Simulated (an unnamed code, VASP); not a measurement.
## One calculation of ZrPbO4, two programs

File INCAR:

```
PREC = Accurate ; ENCUT = 600
EDIFF = 1E-6 ; ISMEAR = 0
SIGMA = 0.1 ; LREAL = False
LASPH = True ; NELM = 60
ALGO = Normal ; ISIF = 3
LWAVE = False ; LCHARG = False
GGA = PE ; IBRION = 2
NSW = 90 ; EDIFFG = -0.04
```

Contents of KPOINTS:

```
regular mesh
0
Gamma
  6 6 2
```

File POSCAR:

```
ZrPbO4
1.0
    3.7418525300      0.0000000000      0.0000000000
   -1.8709262600      3.2405393500      0.0000000000
    0.0000000000      0.0000000000      8.3613787300
Zr Pb O
1 1 4
Direct
    0.0000000000      0.0000000000      0.5000000000
    0.0000000000      0.0000000000      0.0000000000
    0.3333333300      0.6666666700      0.6368875700
    0.3333333300      0.6666666700      0.3631124300
    0.6666666700      0.3333333300      0.3631124300
    0.6666666700      0.3333333300      0.6368875700
```

Input for the unnamed code:

```yaml
crystal:
  lattice:
    - [3.74185253, 0.0, 0.0]
    - [-1.87092626, 3.24053935, 0.0]
    - [0.0, 0.0, 8.36137873]
  atoms:
    - { symbol: Zr, position: [0.0, 0.0, 0.5] }
    - { symbol: Pb, position: [0.0, 0.0, 0.0] }
    - { symbol: O, position: [0.33333333, 0.66666667, 0.63688757] }
    - { symbol: O, position: [0.33333333, 0.66666667, 0.36311243] }
    - { symbol: O, position: [0.66666667, 0.33333333, 0.36311243] }
    - { symbol: O, position: [0.66666667, 0.33333333, 0.63688757] }
basis:
  ecutwfc: 420
kpoints:
  mp_grid: { grid: [6, 6, 2] }
hamiltonian:
  xc: pbe
scf:
  occupations: { method: gaussian, width: 0.1 }
  lower_state_search: "off"
output:
  forces: true
  stress: true
  eigenvalues: true
relax:
  adjacent_minimum: "off"
  f_tol: 0.04
  max_steps: 70
  cell: { stress_tol: 0.4 }
```

Alike in both runs: task relaxation of cell and atoms; functional PBE; k mesh 6 × 6 × 2; occupations gaussian, width 0.1 eV; no spin polarisation.

|  | VASP | unnamed code |
| --- | --- | --- |
| version | VASP 6.6.1 | unnamed code |
| potentials or method | VASP PAW PBE potentials, release 64 (Zr_sv, Pb_d, O), cutoff 600 eV | scalar-relativistic, plane waves, PAW |
| valence electrons in the cell | 50 | 50 |

|  | VASP | unnamed code | unnamed code less VASP |
| --- | --- | --- | --- |
| gap on the k mesh at the Fermi level, each at its own relaxed structure (eV) | none | none | - |
| relaxed volume (Å³/atom) | 12.11 | 12.11 | +0.005 |
| relaxed length of the cell vector where the two differ most in proportion (Å) | 6.265 | 6.267 | +0.0019 |

A gap of «none» marks a metal or a gap that the smearing closes.

The k mesh is coarse, so the values compare programs but aren't converged. Spin-orbit coupling is off throughout. Noted on VASP's run: the volume moved by over 15 %.

Time and hardware:

|  | unnamed code | VASP |
| --- | --- | --- |
| wall time | 67 s | not given |
| run on | 1 thread | 1 core |
| processor | AMD EPYC (Zen 3) | Intel Xeon 6975P-C (Granite Rapids) |
| launch command | `dft run input.yaml --threads 1 --pin off --max-ram 2560MiB --backend cpu --events-out ev --progress --plain --runs-dir out` | `mpirun -np 1 vasp_std > vasp.out` |

Each run was timed once on a shared host, so it is rough. The unnamed code's time covers its whole relaxation, of 12 steps. The unnamed code was a development build. These times show the scale of the cost.
